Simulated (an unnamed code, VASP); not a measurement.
TiSn2Te3: VASP beside the unnamed code

```
CELL_PARAMETERS angstrom
5.61160 0.00000 0.00000
-2.80580 4.85979 0.00000
0.00000 0.00000 6.06317
ATOMIC_POSITIONS crystal
Ti 0.33333 0.66667 0.00000
Sn 0.00000 0.00000 0.50000
Sn 0.33333 0.66667 0.50000
Te 0.66667 0.33333 0.50000
Te 0.00000 0.00000 0.00000
Te 0.66667 0.33333 0.00000
```

Alike in both runs: functional PBE; k mesh 6 × 6 × 4; occupations gaussian, width 0.1 eV; no spin polarisation.

The unnamed code relaxed the structure, and its values are those at the end. VASP's run is a single point on that final structure, the one shown.

|  | VASP | unnamed code |
| --- | --- | --- |
| version | VASP 6.6.1 | unnamed code |
| potentials or method | VASP PAW PBE potentials, release 64 (Ti_sv, Sn_d, Te) | scalar-relativistic, plane waves, PAW |
| plane-wave cutoff (eV) | 520 | 420 |
| valence electrons in the cell | 58 | 88 |

|  | VASP | unnamed code | unnamed code less VASP |
| --- | --- | --- | --- |
| gap on the k mesh at the Fermi level (eV) | none | none | - |
| pressure (GPa) | 0.0 | 0.0 | +0.02 |

A gap of «none» marks a metal or a gap that the smearing closes. The functional is the same, so the differences come from potentials, cutoffs and numerics. VASP's potentials hold 58 valence electrons a cell and the unnamed code's 88, so a difference there can come from the potentials and not from the codes.

Neither program's run includes spin-orbit coupling.

Run times:

- unnamed code: 27 s of wall time on 1 thread of an AMD EPYC 9R45 (Zen 5), started by `dft run input.yaml --threads 1 --pin off --max-ram 2560MiB --backend cpu --events-out ev --progress --plain --runs-dir out`.

Each time is that of a single run on a host shared with other jobs, which can slow it. The unnamed code's time covers its whole relaxation, of 4 steps. The unnamed code was a development build.
